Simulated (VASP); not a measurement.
Si4NiPt3: single point with PBE

Si4NiPt3:

```
CELL_PARAMETERS angstrom
4.78470 0.00000 0.00000
0.00000 4.78470 0.00000
0.00000 0.00000 4.94292
ATOMIC_POSITIONS crystal
Si 0.00000 0.00000 0.14652
Si 0.50000 0.50000 0.17038
Si 0.50000 0.00000 0.83486
Si 0.00000 0.50000 0.83486
Ni 0.00000 0.00000 0.67339
Pt 0.50000 0.50000 0.68051
Pt 0.50000 0.00000 0.32974
Pt 0.00000 0.50000 0.32974
```

- Program: VASP 6.6.1
- Task: single point
- Functional: PBE
- Potentials or basis: VASP PAW PBE potentials, release 64 (Si, Ni, Pt)
- Cutoff: 520 eV
- k mesh: 8 × 8 × 8
- Occupations: gaussian, width 0.1 eV
- Spin: no spin polarisation
- Dipole correction: no
- Further INCAR settings: ALGO = Normal; EDIFF = 1e-06; NBANDS = 38

```json
{
 "Pressure": "-0.1 GPa",
 "Largest force": "0.008 eV/Å",
 "Band gap on the k mesh": "zero (bands 28 and 29 overlap by 1.27 eV)"
}
```

Forces in eV/Å, atoms in the order of the input:
```
Si   0.000  0.000  0.002
Si   0.000  0.000  0.000
Si   0.000  0.000  0.008
Si   0.000  0.000  0.008
Ni   0.000  0.000 -0.008
Pt   0.000  0.000  0.005
Pt   0.000  0.000 -0.008
Pt   0.000  0.000 -0.008
```

Levels at points of the mesh, in eV from the Fermi level:
```csv
k point,band 24,band 25,band 26,band 27,band 28,band 29,band 30,band 31,band 32,band 33
"(0.00, 0.00, 0.00)",-2.59,-2.35,-1.99,-1.98,-0.92,-0.92,1.01,1.62,1.73,1.73
"(0.50, 0.00, 0.00)",-2.47,-1.79,-1.61,-1.55,-1.55,-0.44,-0.20,1.99,2.17,2.53
"(0.50, 0.50, 0.00)",-2.89,-2.57,-2.57,-2.32,-1.92,1.09,1.09,1.54,1.87,2.92
"(0.00, 0.00, 0.50)",-2.32,-2.10,-1.99,0.09,0.09,0.20,0.93,1.12,1.78,1.78
"(0.50, 0.00, 0.50)",-2.30,-1.80,-1.68,0.09,0.35,0.42,0.48,0.54,1.08,3.25
"(0.50, 0.50, 0.50)",-2.39,-2.16,-2.14,-2.14,-1.86,3.60,3.60,3.65,4.03,4.22
```

Run time: 3.2 min on 1 thread of Intel(R) Xeon(R) 6975P-C (Granite Rapids), with other jobs on the host, peak memory 0.42 GiB.

Caveat: spin-orbit coupling is left out, which moves the levels of the heavy elements. Spin polarisation is off, so any magnetic state and its effect on volume and gap are missing.
